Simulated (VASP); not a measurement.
# Au (Fm-3m) in VASP: a series of runs

Runs on Au. Level: PBE. Tasks: electric field gradients, density of states.

Everything below comes from runs of VASP 6.6.1. Logs are shortened: lines on timing, memory, paths and dates and some standing lists are left out, and cuts for length are marked.

### Step 1. The cell of the first run

The structure is cubic, space group Fm-3m (No. 225). Conventional cell: a = 4.238 Å, b = 4.238 Å, c = 4.238 Å, α = 90.00°, β = 90.00°, γ = 90.00°. Au (site symmetry m-3m) has 12 Au at 3.00 Å within 3.9 Å.

### Step 2. Electric field gradients, PBE (volume scaled by 1.06)

File INCAR:

```
SYSTEM = Au
ALGO     = Normal         ! electronic algorithm
EDIFF    = 1E-8           ! SCF threshold, eV
ENCUT    = 520            ! plane-wave cutoff, eV
GGA      = PE             ! functional
ISIF     = 2              ! what is computed and relaxed
ISMEAR   = -1             ! smearing method
LASPH    = .True.         ! aspherical terms in the spheres
LCHARG   = .False.        ! write CHGCAR
LEFG     = .True.       
LREAL    = .False.        ! projectors in reciprocal space
LWAVE    = .False.        ! write WAVECAR
NBANDS   = 12             ! bands
NELM     = 80             ! most SCF steps
PREC     = Accurate       ! precision mode
SIGMA    = 0.03           ! smearing width, eV
```

File KPOINTS:

```
k-points
0
Gamma
  14 14 14
  0 0 0
```

File POSCAR:

```
Au
1.0
    0.0000000000      2.1190273603      2.1190273603
    2.1190273603      0.0000000000      2.1190273603
    2.1190273603      2.1190273603      0.0000000000
Au
1
Direct
    0.0000000000      0.0000000000      0.0000000000
```

Potentials or basis: VASP PAW PBE potentials, release 64 (Au).

Command:

```
$ cat potpaw_PBE.64/Au/POTCAR > POTCAR
$ mpirun -np 1 vasp_std > vasp.out
```

OUTCAR:

```text
SYSTEM = Au
   EDIFF = 1E-8
   ENCUT = 520
   GGA = PE
   ISIF = 2
   ISMEAR = -1
   LASPH = .True.
   LREAL = .False.
   NELM = 80
   PREC = Accurate

 ion  position               nearest neighbor table
   1  0.000  0.000  0.000-

  LATTYP: Found a face centered cubic cell.
 ALAT       =     4.2380547206

  Lattice vectors:

 A1 = (   0.0000000000,   2.1190273603,   2.1190273603)
 A2 = (   2.1190273603,   0.0000000000,   2.1190273603)
 A3 = (   2.1190273603,   2.1190273603,   0.0000000000)

Analysis of symmetry for initial positions (statically):
=====================================================================
 Subroutine PRICEL returns:
 Original cell was already a primitive cell.

 Routine SETGRP: Setting up the symmetry group for a
 face centered cubic supercell.

 Subroutine GETGRP returns: Found 48 space group operations
 (whereof 48 operations were pure point group operations)
 out of a pool of 48 trial point group operations.

The static configuration has the point symmetry O_h .

Analysis of symmetry for dynamics (positions and initial velocities):
=====================================================================
 Subroutine PRICEL returns:
 Original cell was already a primitive cell.

 Routine SETGRP: Setting up the symmetry group for a
 face centered cubic supercell.

 Subroutine GETGRP returns: Found 48 space group operations
 (whereof 48 operations were pure point group operations)
 out of a pool of 48 trial point group operations.

The dynamic configuration has the point symmetry O_h .

 Subroutine INISYM returns: Found 48 space group operations
 (whereof 48 operations are pure point group operations),
 and found     1 'primitive' translations

----------------------------------------------------------------------------------------

                                     Primitive cell

  volume of cell :      19.0300

  direct lattice vectors                    reciprocal lattice vectors
     0.000000000  2.119027360  2.119027360    -0.235957312  0.235957312  0.235957312
     2.119027360  0.000000000  2.119027360     0.235957312 -0.235957312  0.235957312
     2.119027360  2.119027360  0.000000000     0.235957312  0.235957312 -0.235957312

  length of vectors
[... 121 lines left out ...]
  ---------------------------------------------------
  ext. energy  EPLUGINS =         0.00000000
  ---------------------------------------------------
  free energy    TOTEN  =        -3.19362695 eV

  energy without entropy =       -3.19244620  energy(sigma->0) =       -3.19303658

 E-fermi :   7.6898     XC(G=0): -12.0639

 val. band max:        7.6408868398   @ k =   0.4286   0.4286   0.0000
 cond. band min:       7.6916868863   @ k =   0.5000   0.3571   0.1429
 fundamental gap:      0.0508000465
 Fermi energy:         7.6898417514

 k-point     1 :       0.0000    0.0000    0.0000
  band No.  band energies     occupation
      1      -1.0038      2.00000
      2       3.5997      2.00000
      3       3.5997      2.00000
      4       3.5997      2.00000
      5       4.8442      2.00000
      6       4.8442      2.00000
      7      22.3560      0.00000
      8      25.7182      0.00000
      9      25.7182      0.00000
     10      25.7182      0.00000
     11      30.2916      0.00000
     12      33.8387      0.00000
[... 331 lines left out ...]
 k-point    24 :       0.2857    0.1429    0.0000
  band No.  band energies     occupation
      1       1.0303      2.00000
      2       3.0181      2.00000
      3       3.8492      2.00000
      4       4.1777      2.00000
      5       4.9119      2.00000
      6       5.3146      2.00000
      7      18.9793      0.00000
      8      23.1144      0.00000
      9      23.4704      0.00000
     10      25.0676      0.00000
     11      27.4935      0.00000
     12      31.3685      0.00000

 [... further k-points ...]
[... 5 lines left out ...]
  --------------------------------------------------------------------------------------
  -------------------------------------------------------------------------------------
  Total       -0.8151663     -0.8151663     -0.8151663      0.0000000      0.0000000      0.0000000
  in kB      -68.6304924    -68.6304924    -68.6304924      0.0000000      0.0000000      0.0000000
  external PRESSURE =     -68.6304924 kB  Pullay stress =       0.0000000 kB

 VOLUME and BASIS-vectors are now :
 -----------------------------------------------------------------------------
  energy-cutoff  :      520.00
  volume of cell :       19.03
      direct lattice vectors                 reciprocal lattice vectors
     0.000000000  2.119027360  2.119027360    -0.235957312  0.235957312  0.235957312
     2.119027360  0.000000000  2.119027360     0.235957312 -0.235957312  0.235957312
     2.119027360  2.119027360  0.000000000     0.235957312  0.235957312 -0.235957312

 POSITION                                       TOTAL-FORCE (eV/Angst)
 -----------------------------------------------------------------------------------
      0.00000      0.00000      0.00000         0.000000      0.000000      0.000000
 -----------------------------------------------------------------------------------
    total drift:                               -0.000000      0.000000     -0.000000

  FREE ENERGIE OF THE ION-ELECTRON SYSTEM (eV)
  ---------------------------------------------------
  free  energy   TOTEN  =        -3.1936269543 eV

  energy  without entropy=       -3.1924462002  energy(sigma->0) =       -3.19303658

 Electric field gradients (V/A^2)
---------------------------------------------------------------------
 ion       V_xx      V_yy      V_zz      V_xy      V_xz      V_yz
---------------------------------------------------------------------
   1      -0.000     0.000    -0.000    -0.000    -0.000    -0.000
---------------------------------------------------------------------

 Electric field gradients after diagonalization (V/A^2)
 (convention: |V_zz| > |V_xx| > |V_yy|)
----------------------------------------------------------------------
 ion       V_xx      V_yy      V_zz     asymmetry (V_yy - V_xx)/ V_zz
----------------------------------------------------------------------
   1       0.000     0.000    -0.001       0.000
----------------------------------------------------------------------

           NMR quadrupolar parameters

 Cq : quadrupolar parameter    Cq=e*Q*V_zz/h
 eta: asymmetry parameters     (V_yy - V_xx)/ V_zz
 Q  : nuclear electric quadrupole moment in mb (millibarn)
----------------------------------------------------------------------
 ion       Cq(MHz)       eta       Q (mb)
----------------------------------------------------------------------
   1      -0.000       0.000       1.000
----------------------------------------------------------------------
```

stdout:

```text
POSCAR found type information on POSCAR Au
 POSCAR found :  1 types and       1 ions
 scaLAPACK will be used
 LDA part: xc-table for (Slater+PW92), standard interpolation
 POSCAR, INCAR and KPOINTS ok, starting setup
 FFT: planning ... GRIDC
 FFT: planning ... GRID_SOFT
 FFT: planning ... GRID
 WAVECAR not read
 entering main loop
ion   1
```

Wall time 24 s (1 thread of Intel Xeon 6975P-C, shared host); peak memory 0.15 GiB.

What came out:

* Free energy: -3.1936 eV
* Pressure: -6.9 GPa

Caveat: the cell differs from its parent crystal (volume scaled by 1.06); without QUAD_EFG the Cq values of the log hold for a quadrupole moment of 1 mb, not for the nuclei; spin-orbit coupling is left out, which moves the levels of the heavy elements.

### Step 3. Electric field gradients, PBE (volume scaled by 1.06)

File INCAR:

```
  ALGO = Normal
  EDIFF = 1E-8
  ENCUT = 520
  GGA = PE
  ISIF = 2
  ISMEAR = -1
  LASPH = T
  LCHARG = F
  LEFG = T
  LREAL = F
  LWAVE = F
  NBANDS = 12
  NELM = 80
  PREC = Accurate
  SIGMA = 0.03
```

File KPOINTS:

```
k-points
0
Gamma
  14 14 14
```

POSCAR is that of step 2.

Potentials or basis: VASP PAW PBE potentials, release 64 (Au).

Command:

```
$ cat potpaw_PBE.64/Au/POTCAR > POTCAR
$ mpirun -np 1 vasp_std > vasp.out
```

OUTCAR:

```text
EDIFF = 1E-8
   ENCUT = 520
   GGA = PE
   ISIF = 2
   ISMEAR = -1
   LASPH = T
   LREAL = F
   NELM = 80
   PREC = Accurate

 ion  position               nearest neighbor table
   1  0.000  0.000  0.000-

  LATTYP: Found a face centered cubic cell.
 ALAT       =     4.2380547206

  Lattice vectors:

 A1 = (   0.0000000000,   2.1190273603,   2.1190273603)
 A2 = (   2.1190273603,   0.0000000000,   2.1190273603)
 A3 = (   2.1190273603,   2.1190273603,   0.0000000000)

Analysis of symmetry for initial positions (statically):
=====================================================================
 Subroutine PRICEL returns:
 Original cell was already a primitive cell.

 Routine SETGRP: Setting up the symmetry group for a
 face centered cubic supercell.

 Subroutine GETGRP returns: Found 48 space group operations
 (whereof 48 operations were pure point group operations)
 out of a pool of 48 trial point group operations.

The static configuration has the point symmetry O_h .

Analysis of symmetry for dynamics (positions and initial velocities):
=====================================================================
 Subroutine PRICEL returns:
 Original cell was already a primitive cell.

 Routine SETGRP: Setting up the symmetry group for a
 face centered cubic supercell.

 Subroutine GETGRP returns: Found 48 space group operations
 (whereof 48 operations were pure point group operations)
 out of a pool of 48 trial point group operations.

The dynamic configuration has the point symmetry O_h .

 Subroutine INISYM returns: Found 48 space group operations
 (whereof 48 operations are pure point group operations),
[... 153 lines left out ...]
      3       3.5997      2.00000
      4       3.5997      2.00000
      5       4.8442      2.00000
      6       4.8442      2.00000
      7      22.3560      0.00000
      8      25.7182      0.00000
      9      25.7182      0.00000
     10      25.7182      0.00000
     11      30.2916      0.00000
     12      33.8387      0.00000
[... 331 lines left out ...]
 k-point    24 :       0.2857    0.1429    0.0000
  band No.  band energies     occupation
      1       1.0303      2.00000
      2       3.0181      2.00000
      3       3.8492      2.00000
      4       4.1777      2.00000
      5       4.9119      2.00000
      6       5.3146      2.00000
      7      18.9793      0.00000
      8      23.1144      0.00000
      9      23.4704      0.00000
     10      25.0676      0.00000
     11      27.4935      0.00000
     12      31.3685      0.00000

 [... further k-points ...]
[... 5 lines left out ...]
  --------------------------------------------------------------------------------------
  -------------------------------------------------------------------------------------
  Total       -0.8151663     -0.8151663     -0.8151663      0.0000000      0.0000000      0.0000000
  in kB      -68.6304924    -68.6304924    -68.6304924      0.0000000      0.0000000      0.0000000
  external PRESSURE =     -68.6304924 kB  Pullay stress =       0.0000000 kB

 VOLUME and BASIS-vectors are now :
 -----------------------------------------------------------------------------
  energy-cutoff  :      520.00
  volume of cell :       19.03
      direct lattice vectors                 reciprocal lattice vectors
     0.000000000  2.119027360  2.119027360    -0.235957312  0.235957312  0.235957312
     2.119027360  0.000000000  2.119027360     0.235957312 -0.235957312  0.235957312
     2.119027360  2.119027360  0.000000000     0.235957312  0.235957312 -0.235957312

 POSITION                                       TOTAL-FORCE (eV/Angst)
 -----------------------------------------------------------------------------------
      0.00000      0.00000      0.00000         0.000000      0.000000      0.000000
 -----------------------------------------------------------------------------------
    total drift:                               -0.000000      0.000000     -0.000000

  FREE ENERGIE OF THE ION-ELECTRON SYSTEM (eV)
  ---------------------------------------------------
  free  energy   TOTEN  =        -3.1936269543 eV

  energy  without entropy=       -3.1924462002  energy(sigma->0) =       -3.19303658

 Electric field gradients (V/A^2)
---------------------------------------------------------------------
 ion       V_xx      V_yy      V_zz      V_xy      V_xz      V_yz
---------------------------------------------------------------------
   1      -0.000     0.000    -0.000    -0.000    -0.000    -0.000
---------------------------------------------------------------------

 Electric field gradients after diagonalization (V/A^2)
 (convention: |V_zz| > |V_xx| > |V_yy|)
----------------------------------------------------------------------
 ion       V_xx      V_yy      V_zz     asymmetry (V_yy - V_xx)/ V_zz
----------------------------------------------------------------------
   1       0.000     0.000    -0.001       0.000
----------------------------------------------------------------------

           NMR quadrupolar parameters

 Cq : quadrupolar parameter    Cq=e*Q*V_zz/h
 eta: asymmetry parameters     (V_yy - V_xx)/ V_zz
 Q  : nuclear electric quadrupole moment in mb (millibarn)
----------------------------------------------------------------------
 ion       Cq(MHz)       eta       Q (mb)
----------------------------------------------------------------------
   1      -0.000       0.000       1.000
----------------------------------------------------------------------
```

Run time: 19 s. Hardware: 1 thread of Intel Xeon 6975P-C, shared host; peak memory 0.15 GiB.

Results:

```
Free energy : -3.1936 eV
Pressure    : -6.9 GPa
```

Caveat: the cell differs from its parent crystal (volume scaled by 1.06); without QUAD_EFG the Cq values of the log hold for a quadrupole moment of 1 mb, not for the nuclei; spin-orbit coupling is left out, which moves the levels of the heavy elements.

### Step 4. Density of states, PBE

This run uses another cell than the first one, of 17.95 Å³/atom, 0.943 times its volume.

File POSCAR:

```
Au
1.0
    0.0000000000      2.0782666848      2.0782666848
    2.0782666848      0.0000000000      2.0782666848
    2.0782666848      2.0782666848      0.0000000000
Au
1
Direct
    0.0000000000      0.0000000000      0.0000000000
```

File INCAR.step1:

```
SYSTEM = Au
PREC     = Accurate       ! precision mode
ENCUT    = 520            ! plane-wave cutoff, eV
EDIFF    = 1E-7           ! SCF threshold, eV
ISMEAR   = -1             ! smearing method
SIGMA    = 0.03           ! smearing width, eV
LREAL    = .False.        ! projectors in reciprocal space
LASPH    = .True.         ! aspherical terms in the spheres
NELM     = 60             ! most SCF steps
ALGO     = Normal         ! electronic algorithm
ISIF     = 2              ! what is computed and relaxed
LWAVE    = .False.        ! write WAVECAR
LCHARG   = .True.         ! write CHGCAR
LMAXMIX  = 4              ! l up to which the mixer works
GGA      = PE             ! functional
NBANDS   = 12             ! bands
```

File KPOINTS.step1:

```
regular mesh
0
Gamma
  14 14 14
  0 0 0
```

File INCAR.step2:

```
SYSTEM = Au
PREC     = Accurate       ! precision mode
ENCUT    = 520            ! plane-wave cutoff, eV
EDIFF    = 1E-7           ! SCF threshold, eV
ISMEAR   = -5             ! smearing method
SIGMA    = 0.03           ! smearing width, eV
LREAL    = .False.        ! projectors in reciprocal space
LASPH    = .True.         ! aspherical terms in the spheres
NELM     = 60             ! most SCF steps
ALGO     = Normal         ! electronic algorithm
ISIF     = 2              ! what is computed and relaxed
LWAVE    = .False.        ! write WAVECAR
LCHARG   = .False.        ! write CHGCAR
LMAXMIX  = 4              ! l up to which the mixer works
GGA      = PE             ! functional
LORBIT   = 10             ! projections on sites
NBANDS   = 12             ! bands
NEDOS    = 2001           ! points of the DOS
ICHARG   = 11             ! starting density
```

File KPOINTS.step2:

```
regular mesh
0
Gamma
  21 21 21
  0 0 0
```

Command:

```
$ cat potpaw_PBE.64/Au/POTCAR > POTCAR
$ cp INCAR.step1 INCAR
$ cp KPOINTS.step1 KPOINTS
$ mpirun -np 1 vasp_std > vasp.out
$ cp INCAR.step2 INCAR
$ cp KPOINTS.step2 KPOINTS
$ mpirun -np 1 vasp_std > vasp.out
```

It used 34 s of CPU time on 1 thread of Intel Xeon 6975P-C (shared host).

The run converged. Its results:

```
Valence electrons inside the program's atomic spheres : Au 9.60
```

Levels at points of the mesh, in eV from the Fermi level:
| k point | band 4 | band 5 | band 6 | band 7 | band 8 | band 9 |
| --- | --- | --- | --- | --- | --- | --- |
| (0.00, 0.00, 0.00) | -4.45 | -3.07 | -3.07 | 14.55 | 18.25 | 18.25 |

Caveat: spin-orbit coupling is left out, which moves the levels of the heavy elements; tetrahedron occupations give inexact forces and stress in metals.
